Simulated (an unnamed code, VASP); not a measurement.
**Two plane-wave programs on W**

```xyz
8
Lattice="5.0623 0.0000 0.0000 0.0000 5.0623 0.0000 0.0000 0.0000 5.0623" Properties=species:S:1:pos:R:3 pbc="T T T"
W     1.2656    0.0000    2.5311
W     3.7967    0.0000    2.5311
W     0.0000    2.5311    1.2656
W     0.0000    2.5311    3.7967
W     2.5311    3.7967    0.0000
W     2.5311    1.2656    0.0000
W     0.0000    0.0000    0.0000
W     2.5311    2.5311    2.5311
```

Alike in both runs: task relaxation of cell and atoms; functional PBE; dispersion D3(BJ); k mesh 8 × 8 × 8; occupations gaussian, width 0.1 eV; no spin polarisation.

|  | VASP | unnamed code |
| --- | --- | --- |
| version | VASP 6.6.1 | unnamed code |
| potentials or method | VASP PAW PBE potentials, release 64 (W_sv) | scalar-relativistic, plane waves, PAW |
| plane-wave cutoff (eV) | 600 | 420 |
| valence electrons in the cell | 112 | 112 |

```tsv
	VASP	unnamed code	unnamed code less VASP
gap on the k mesh at the Fermi level, each at its own relaxed structure (eV)	none	none	-
relaxed volume (Å³/atom)	16.04	16.01	-0.036
relaxed length of the cell vector where the two differ most in proportion (Å)	5.044	5.040	-0.0038
```

A gap of «none» marks a metal or a gap that the smearing closes.

Neither program's run includes spin-orbit coupling.
